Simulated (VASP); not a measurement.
**Ge5H3: single point with LDA**

The system is Ge5H3, a slab with vacuum.

```
H Ge
1.0
     3.97523    0.00000    0.00000
     0.00000    3.97523    0.00000
     0.00000    0.00000   25.53411
H Ge
3 5
Direct
  0.50000 0.82453 0.33289
  0.50000 0.17547 0.33289
  0.00000 0.00000 0.54331
  0.50000 0.50000 0.36862
  0.00000 0.50000 0.42366
  0.00000 0.00000 0.47678
  0.50000 0.00000 0.54043
  0.50000 0.50000 0.59972
```

```
Program                : VASP 6.6.1
Task                   : single point
Functional             : LDA
Potentials or basis    : VASP PAW LDA potentials, release 64 (H, Ge_d)
Cutoff                 : 520 eV
k mesh                 : 7 × 7 × 1
Occupations            : gaussian, width 0.1 eV
Spin                   : no spin polarisation
Dipole correction      : yes
Further INCAR settings : ALGO = Normal; EDIFF = 1e-07; NBANDS = 46
```

* Largest force: 0.503 eV/Å
* Band gap on the k mesh: zero (an odd number of electrons rules out a gap without spin polarisation)

Forces on the atoms (eV/Å):
```
H    0.000 -0.458  0.208
H    0.000  0.458  0.208
H    0.000  0.000 -0.010
Ge   0.000  0.000 -0.201
Ge   0.000  0.000 -0.234
Ge   0.000  0.000  0.025
Ge   0.000  0.000 -0.034
Ge   0.000  0.000  0.038
```

Levels at points of the mesh, in eV from the Fermi level:
```csv
k point,band 35,band 36,band 37,band 38,band 39,band 40
"(0.00, 0.00, 0.00)",-1.11,-0.68,-0.43,1.09,1.45,1.85
```

Run time: 4.5 min on 1 thread of Intel(R) Xeon(R) 6975P-C (Granite Rapids), on a shared host, peak memory 0.46 GiB.

Caveat: an odd number of electrons without spin polarisation forces a metal; a magnetic or distorted state may lie lower.
